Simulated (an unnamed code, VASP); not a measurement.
## One calculation of Zn, two programs

```
CELL_PARAMETERS angstrom
2.46372 0.00000 0.00000
-1.23186 2.13365 0.00000
0.00000 0.00000 4.53862
ATOMIC_POSITIONS crystal
Zn 0.33333 0.66667 0.25000
Zn 0.66667 0.33333 0.75000
```

Alike in both runs: task single point; functional LDA; k mesh 23 × 23 × 11; occupations fermi-dirac, width 0.1 eV; no spin polarisation.

|  | VASP | unnamed code |
| --- | --- | --- |
| version | VASP 6.6.1 | unnamed code |
| potentials or method | VASP PAW LDA potentials, release 64 (Zn), cutoff 520 eV | plane waves (420 eV) with PAW, scalar-relativistic |
| valence electrons in the cell | 24 | 24 |

```tsv
	VASP	unnamed code	unnamed code less VASP
pressure (GPa)	19.8	18.7	-1.07
traceless stress, the component that is largest in VASP (GPa)	-5.32	-4.99	+0.333
```

LDA's correlation is that of Perdew and Zunger in VASP and of Perdew and Wang (1992) in the unnamed code.
